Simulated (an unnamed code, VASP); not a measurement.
**ScInC4N4 in VASP and in the unnamed code**

```
Sc In C N
1.0
     6.32394    0.00000    0.00000
     0.00000    6.32394    0.00000
     0.00000    0.00000    6.32394
Sc In C N
1 1 4 4
Direct
  0.50000 0.50000 0.50000
  0.00000 0.00000 0.00000
  0.19741 0.19741 0.19741
  0.19741 0.80259 0.80259
  0.80259 0.19741 0.80259
  0.80259 0.80259 0.19741
  0.30509 0.30509 0.30509
  0.30509 0.69491 0.69491
  0.69491 0.30509 0.69491
  0.69491 0.69491 0.30509
```

Alike in both runs: functional PBE; k mesh 4 × 4 × 4; occupations gaussian, width 0.1 eV; collinear spin.

The unnamed code relaxed the structure, and its values are those at the end. VASP's run is a single point on that final structure, the one shown.

|  | VASP | unnamed code |
| --- | --- | --- |
| version | VASP 6.6.1 | unnamed code |
| potentials or method | VASP PAW PBE potentials, release 64 (Sc_sv, In_d, C, N) | scalar-relativistic, plane waves, PAW |
| plane-wave cutoff (eV) | 520 | 420 |
| valence electrons in the cell | 60 | 60 |

VASP gave:

| Property | Result |
| --- | --- |
| gap on the k mesh at the Fermi level (eV) | none |
| pressure (GPa) | 0.4 |
| rms of the force components (eV/Å) | 0.176 |
| net moment per atom (μB) | 0.20 |
| size of the moment on the site where the two differ most (μB) | 0.65 |

Task: What did the unnamed code give for the same quantities?

Result: gap on the k mesh at the Fermi level (eV): none; pressure (GPa): 0.0; rms of the force components (eV/Å): 0.006; net moment per atom (μB): 0.20; size of the moment on the site where the two differ most (μB): 0.44.

Site moments also hang on the region over which each program counts them. A gap of «none» marks a metal or a gap that the smearing closes. One of these differences is far larger than is usual between the two programs; its cause wasn't traced. The functional is the same, so the differences come from potentials, cutoffs and numerics.

Noted on VASP's run: the standard files for N, O and F lose accuracy on very short bonds.

Cost of the runs:

|  | VASP | unnamed code |
| --- | --- | --- |
| wall time | not given | 61 s |
| run on | 1 core | 1 thread |
| processor | Intel Xeon Platinum 8488C (Sapphire Rapids) | AMD EPYC 9R45 (Zen 5) |
| launch command | `mpirun -np 1 vasp_std > vasp.out` | `dft run input.yaml --threads 1 --pin off --max-ram 2560MiB --backend cpu --events-out ev --progress --plain --runs-dir out` |

Each run was timed once on a shared host, so it is rough. The unnamed code's time covers its whole relaxation, of 7 steps. The unnamed code was a development build. These times show the scale of the cost.
